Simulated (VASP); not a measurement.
# Li (P6/mmm) in VASP: a series of runs

Runs on Li. Level: PBE. Tasks: single point.

All numbers are computed with VASP 6.6.1; they aren't measurements. Logs are shortened: lines on timing, memory, paths and dates and some standing lists are left out, and cuts for length are marked.

### Step 1. The cell of the first run

Symmetry: P6/mmm, No. 191, hexagonal system. Conventional cell: a = 4.719 Å, b = 4.719 Å, c = 2.773 Å, α = 90.00°, β = 90.00°, γ = 120.00°. Li (site symmetry 6/mmm) has 14 Li at 2.77 to 3.06 Å within 3.7 Å. Within 3.6 Å of Li (site symmetry -6m2) lie 11 Li at 2.72 to 3.06 Å.

This isn't the form of Li at room conditions, which is bcc.

### Step 2. Single point, PBE (17.83 Å³/atom)

INCAR reads:

```
SYSTEM = Li
  PREC = Accurate
  ENCUT = 520
  EDIFF = 1E-7
  ISMEAR = 0
  SIGMA = 0.1
  LREAL = .False.
  LASPH = .True.
  NELM = 80
  ALGO = Normal
  ISIF = 2
  LWAVE = .False.
  LCHARG = .False.
  GGA = PE
  NBANDS = 12
```

KPOINTS reads:

```
Automatic mesh
0
Gamma
  12 12 14
  0 0 0
```

POSCAR reads:

```
Li
1.0
    4.7187890405      0.0000000000      0.0000000000
   -2.3593945202      4.0865911842      0.0000000000
    0.0000000000      0.0000000000      2.7730763053
Li
3
Direct
    0.0000000000      0.0000000000      0.0000000000
    0.6666666667      0.3333333333      0.5000000000
    0.3333333333      0.6666666667      0.5000000000
```

Potentials or basis: VASP PAW PBE potentials, release 64 (Li_sv).

Started as:

```console
$ cat potpaw_PBE.64/Li_sv/POTCAR > POTCAR
$ mpirun -np 1 vasp_std > vasp.out
```

OUTCAR:

```text
SYSTEM = Li
   PREC = Accurate
   ENCUT = 520
   EDIFF = 1E-7
   ISMEAR = 0
   LREAL = .False.
   LASPH = .True.
   NELM = 80
   ISIF = 2
   GGA = PE

 ion  position               nearest neighbor table
   1  0.000  0.000  0.000-
   2  0.667  0.333  0.500-
   3  0.333  0.667  0.500-

  LATTYP: Found a hexagonal cell.
 ALAT       =     4.7187890405
 C/A-ratio  =     0.5876669377

  Lattice vectors:

 A1 = (   4.7187890405,   0.0000000000,   0.0000000000)
 A2 = (  -2.3593945202,   4.0865911842,   0.0000000000)
 A3 = (   0.0000000000,   0.0000000000,   2.7730763053)

Analysis of symmetry for initial positions (statically):
=====================================================================
 Subroutine PRICEL returns:
 Original cell was already a primitive cell.

 Routine SETGRP: Setting up the symmetry group for a
 hexagonal supercell.

 Subroutine GETGRP returns: Found 24 space group operations
 (whereof 24 operations were pure point group operations)
 out of a pool of 24 trial point group operations.

The static configuration has the point symmetry D_6h.

Analysis of symmetry for dynamics (positions and initial velocities):
=====================================================================
 Subroutine PRICEL returns:
 Original cell was already a primitive cell.

 Routine SETGRP: Setting up the symmetry group for a
 hexagonal supercell.

 Subroutine GETGRP returns: Found 24 space group operations
 (whereof 24 operations were pure point group operations)
 out of a pool of 24 trial point group operations.

The dynamic configuration has the point symmetry D_6h.

 Subroutine INISYM returns: Found 24 space group operations
 (whereof 24 operations are pure point group operations),
 and found     1 'primitive' translations

----------------------------------------------------------------------------------------

                                     Primitive cell

  volume of cell :      53.4753

  direct lattice vectors                    reciprocal lattice vectors
     4.718789040  0.000000000  0.000000000     0.211918776  0.122351363  0.000000000
    -2.359394520  4.086591184  0.000000000     0.000000000  0.244702725  0.000000000
     0.000000000  0.000000000  2.773076305     0.000000000  0.000000000  0.360610344

  length of vectors
     4.718789040  4.718789040  2.773076305     0.244702725  0.244702725  0.360610344

  position of ions in fractional coordinates (direct lattice)
     0.000000000  0.000000000  0.000000000
     0.666666667  0.333333333  0.500000000
     0.333333333  0.666666667  0.500000000

  ion indices of the primitive-cell ions
   primitive index   ion index
                 1           1
                 2           2
                 3           3

----------------------------------------------------------------------------------------

 KPOINTS: Automatic mesh

Automatic generation of k-mesh.
 Grid dimensions read from file:
 generate k-points for:   12   12   14

 Generating k-lattice:

  Cartesian coordinates                     Fractional coordinates (reciprocal lattice)
     0.017659898  0.010195947  0.000000000     0.083333333  0.000000000  0.000000000
     0.000000000  0.020391894  0.000000000     0.000000000  0.083333333  0.000000000
     0.000000000  0.000000000  0.025757882     0.000000000  0.000000000  0.071428571

  Length of vectors
     0.020391894  0.020391894  0.025757882

  Shift w.r.t. Gamma in fractional coordinates (k-lattice)
     0.000000000  0.000000000  0.000000000

 Subroutine IBZKPT returns following result:
 ===========================================

 Found    152 irreducible k-points:

 Following reciprocal coordinates:
            Coordinates               Weight
  0.000000  0.000000  0.000000      1.000000
  0.083333  0.000000  0.000000      6.000000
  0.166667  0.000000  0.000000      6.000000
  0.250000  0.000000  0.000000      6.000000
  0.333333  0.000000  0.000000      6.000000
  0.416667  0.000000  0.000000      6.000000
[... 16 lines left out ...]
  0.250000  0.000000  0.071429     12.000000
  0.333333  0.000000  0.071429     12.000000
 [... further k-points ...]
   k-points           NKPTS =    152   k-points in BZ     NKDIM =    152   number of bands    NBANDS=     12
   number of dos      NEDOS =    301   number of ions     NIONS =      3
   total plane-waves  NPLWV =  31104
   dimension x,y,z NGX =    36 NGY =   36 NGZ =   24
   dimension x,y,z NGXF=    72 NGYF=   72 NGZF=   48
   ions per type =               3
   NGX,Y,Z   is equivalent  to a cutoff of  12.68, 12.68, 14.39 a.u.
   NGXF,Y,Z  is equivalent  to a cutoff of  25.37, 25.37, 28.78 a.u.
 SYSTEM =  Li
   PREC   = accura    normal or accurate (medium, high low for compatibility)
   ISTART =      0    job   : 0-new  1-cont  2-samecut
   ICHARG =      2    charge: 1-file 2-atom 10-const
   ISPIN  =      1    spin polarized calculation?
   LNONCOLLINEAR =      F non collinear calculations
   LSORBIT =      F    spin-orbit coupling
   LASPH  =      T    aspherical Exc in radial PAW
   ENCUT  =  520.0 eV  38.22 Ry    6.18 a.u.   8.77  8.77  5.16*2*pi/ulx,y,z
   NELM   =     80;   NELMIN=  2; NELMDL= -5     # of ELM steps
   EDIFF  = 0.1E-06   stopping-criterion for ELM
   LREAL  =      F    real-space projection
   EDIFFG = 0.1E-05   stopping-criterion for IOM
   NSW    =      0    number of steps for IOM
   IBRION =     -1    ionic relax: 0-MD 1-quasi-New 2-CG
   NFREE  =      0    steps in history (QN), initial steepest desc. (CG)
   ISIF   =      2    stress and relaxation
   ISYM   =      2    0-nonsym 1-usesym 2-fastsym
   POTIM  = 0.5000    time-step for ionic-motion
   TEBEG  =    0.0;   TEEND  =   0.0 temperature during run
   PSTRESS=    0.0 pullay stress
   NELECT =       9.0000    total number of electrons
   NUPDOWN=      -1.0000    fix difference up-down
   EMIN   =  10.00;   EMAX   =-10.00  energy-range for DOS
   EFERMI =   0.00;   METHOD = LEGACY
   ISMEAR =     0;   SIGMA  =   0.10  broadening in eV -4-tet -1-fermi 0-gaus
   EFERMI_NEDOS =   21; number of points for ismear=-14 and -15
   IALGO  =     38    algorithm
   IMIX   =      4    mixing-type and parameters
     AMIX     =   0.40;   BMIX     =  1.00
     AMIX_MAG =   1.60;   BMIX_MAG =  1.00
  volume/ion in A,a.u.               =      17.83       120.29
  Fermi-wavevector in a.u.,A,eV,Ry     =   0.903867  1.708061 11.115624  0.816975
  Thomas-Fermi vector in A             =   2.027245
   LORBIT       =      0    0 simple, 1 ext, 2 COOP (PROOUT), +10 PAW based schemes
   GGA     = PE    functional components
   LHFCALC =     F    Hartree Fock is set to
   AEXX    =    0.0000 exact exchange contribution
   IVDW    =     0    specifies the selected vdW correction
   LEPSILON=     F    determine dielectric tensor
   LRPA    =     F    only Hartree local field effects (RPA)
 non-spin polarized calculation
 Gauss-broadening in eV      SIGMA  =   0.10
  energy-cutoff  :      520.00
  volume of cell :       53.48
 maximum number of plane-waves:      1498
 NGX is ok and might be reduce to    36

 number of electron       9.0000010 magnetization

 Free energy of the ion-electron system (eV)
  ---------------------------------------------------
  ext. energy  EPLUGINS =         0.00000000
  ---------------------------------------------------
  free energy    TOTEN  =        -5.63763511 eV

  energy without entropy =       -5.63086713  energy(sigma->0) =       -5.63425112

 E-fermi :   1.0152     XC(G=0):  -7.3647

 val. band max:        1.0138939094   @ k =   0.3333   0.0833   0.0000
 cond. band min:       1.0195837384   @ k =   0.3333   0.1667   0.4286
 fundamental gap:      0.0056898290
 Fermi energy:         1.0151950528

 k-point     1 :       0.0000    0.0000    0.0000
  band No.  band energies     occupation
      1     -45.3757      2.00000
      2     -45.3419      2.00000
      3     -45.2403      2.00000
      4      -2.7138      2.00000
      5       3.2581      0.00000
      6       3.2581      0.00000
      7       3.3139      0.00000
      8       3.3139      0.00000
      9       7.6256      0.00000
     10       7.8697      0.00000
     11      12.0229      0.00000
     12      16.7331      0.00000

 k-point     2 :       0.0833    0.0000    0.0000
  band No.  band energies     occupation
      1     -45.3751      2.00000
      2     -45.3423      2.00000
      3     -45.2403      2.00000
      4      -2.6693      2.00000
      5       2.4954      0.00000
      6       2.6095      0.00000
      7       3.9271      0.00000
      8       4.0841      0.00000
      9       7.8053      0.00000
     10       8.0230      0.00000
     11      12.0806      0.00000
     12      16.2768      0.00000

 k-point     3 :       0.1667    0.0000    0.0000
  band No.  band energies     occupation
      1     -45.3735      2.00000
      2     -45.3437      2.00000
      3     -45.2405      2.00000
      4      -2.5363      2.00000
      5       1.6672      0.00000
      6       2.0559      0.00000
      7       4.3212      0.00000
      8       5.0019      0.00000
      9       8.2535      0.00000
     10       8.5502      0.00000
     11      12.2535      0.00000
     12      15.3860      0.00000
[... 286 lines left out ...]
 k-point    23 :       0.2500    0.0000    0.0714
  band No.  band energies     occupation
      1     -45.3700      2.00000
      2     -45.3451      2.00000
      3     -45.2399      2.00000
      4      -2.2422      2.00000
      5       0.9510      1.63568
      6       1.7224      0.00000
      7       4.5411      0.00000
      8       6.1340      0.00000
      9       8.6698      0.00000
     10       9.4035      0.00000
     11      11.9315      0.00000
     12      14.3760      0.00000

 k-point    24 :       0.3333    0.0000    0.0714
  band No.  band energies     occupation
      1     -45.3670      2.00000
      2     -45.3479      2.00000
      3     -45.2402      2.00000
      4      -1.9301      2.00000
      5       0.2083      2.00000
      6       1.4144      0.00000
      7       4.5796      0.00000
      8       7.2862      0.00000
      9       9.3538      0.00000
     10      10.5779      0.00000
     11      12.1264      0.00000
     12      12.8828      0.00000

 [... further k-points ...]

------------------------ aborting loop because EDIFF is reached ----------------------------------------

  FORCE on cell =-STRESS in cart. coord.  units (eV):
  Direction    XX          YY          ZZ          XY          YZ          ZX
  --------------------------------------------------------------------------------------
  -------------------------------------------------------------------------------------
  Total        0.7165796      0.7165796      0.6619395      0.0000000      0.0000000      0.0000000
  in kB       21.4694764     21.4694764     19.8324006      0.0000000      0.0000000      0.0000000
  external PRESSURE =      20.9237844 kB  Pullay stress =       0.0000000 kB

 VOLUME and BASIS-vectors are now :
 -----------------------------------------------------------------------------
  energy-cutoff  :      520.00
  volume of cell :       53.48
      direct lattice vectors                 reciprocal lattice vectors
     4.718789040  0.000000000  0.000000000     0.211918776  0.122351363  0.000000000
    -2.359394520  4.086591184  0.000000000     0.000000000  0.244702725  0.000000000
     0.000000000  0.000000000  2.773076305     0.000000000  0.000000000  0.360610344

 POSITION                                       TOTAL-FORCE (eV/Angst)
 -----------------------------------------------------------------------------------
      0.00000      0.00000      0.00000        -0.000000      0.000000      0.000000
      2.35939      1.36220      1.38654        -0.000000      0.000000      0.000000
     -0.00000      2.72439      1.38654         0.000000     -0.000000      0.000000
 -----------------------------------------------------------------------------------
    total drift:                                0.000000      0.000000     -0.000000

  FREE ENERGIE OF THE ION-ELECTRON SYSTEM (eV)
  ---------------------------------------------------
  free  energy   TOTEN  =        -5.6376351067 eV

  energy  without entropy=       -5.6308671284  energy(sigma->0) =       -5.63425112
```

Run time: 52 s. Hardware: 1 thread of Intel Xeon Platinum 8488C (Sapphire Rapids), shared host; peak memory 0.21 GiB.

What came out:

| Item | Value |
| --- | --- |
| Free energy | -5.6376 eV |
| Band gap on the k mesh | zero (an odd number of electrons rules out a gap without spin polarisation) |

Levels at points of the mesh, in eV from the Fermi level:
```
           k point  band 2  band 3  band 4  band 5  band 6  band 7
(0.00, 0.00, 0.00)  -46.36  -46.26   -3.73    2.24    2.24    2.30
(0.50, 0.00, 0.00)  -46.37  -46.26   -2.14   -2.11    0.05    3.54
(0.00, 0.00, 0.50)  -46.34  -46.24   -0.60    0.18    5.90    5.93
(0.50, 0.00, 0.50)  -46.35  -46.24    0.58    0.74    2.13    3.41
```

Caveat: the cutoff is under 1.25 times the usual one of these potentials, so pressure, stress and relaxed cells hold a basis-set (Pulay) error.

### Step 3. Single point, PBE (18.43 Å³/atom)

This run uses another cell than the first one, of 18.43 Å³/atom.

INCAR reads:

```
PREC = Accurate
ENCUT = 520
EDIFF = 1E-7
ISMEAR = 0
SIGMA = 0.1
LREAL = F
LASPH = T
NELM = 60
ALGO = Fast
ISIF = 2
LWAVE = F
LCHARG = F
GGA = PE
NBANDS = 12
```

KPOINTS reads:

```
Automatic mesh
0
Gamma
  12 12 14
```

POSCAR reads:

```
Li
1.0
    4.7718135802      0.0000000000      0.0000000000
   -2.3859067901      4.1325117826      0.0000000000
    0.0000000000      0.0000000000      2.8042370742
Li
3
Direct
    0.0000000000      0.0000000000      0.0000000000
    0.6666666667      0.3333333333      0.5000000000
    0.3333333333      0.6666666667      0.5000000000
```

Potentials or basis: VASP PAW PBE potentials, release 64 (Li_sv).

Started as:

```console
$ cat potpaw_PBE.64/Li_sv/POTCAR > POTCAR
$ mpirun -np 1 vasp_std > vasp.out
```

Run time: 96 s. Hardware: 1 thread of Intel Xeon Platinum 8488C (Sapphire Rapids), shared host; peak memory 0.2 GiB.

The run converged. Its results:

| Item | Value |
| --- | --- |
| Free energy | -5.6592 eV |
| Band gap on the k mesh | zero (an odd number of electrons rules out a gap without spin polarisation) |

Levels at points of the mesh, in eV from the Fermi level:
| k point | band 1 | band 2 | band 3 | band 4 | band 5 | band 6 | band 7 | band 8 |
| --- | --- | --- | --- | --- | --- | --- | --- | --- |
| (0.00, 0.00, 0.00) | -46.44 | -46.41 | -46.31 | -3.69 | 2.20 | 2.20 | 2.26 | 2.26 |
| (0.50, 0.00, 0.00) | -46.43 | -46.42 | -46.31 | -2.12 | -2.09 | 0.07 | 3.42 | 8.59 |
| (0.00, 0.00, 0.50) | -46.43 | -46.40 | -46.30 | -0.59 | 0.16 | 5.77 | 5.80 | 5.80 |
| (0.50, 0.00, 0.50) | -46.42 | -46.41 | -46.30 | 0.58 | 0.73 | 2.08 | 3.29 | 4.24 |

Caveat: the cutoff is under 1.25 times the usual one of these potentials, so pressure, stress and relaxed cells hold a basis-set (Pulay) error.
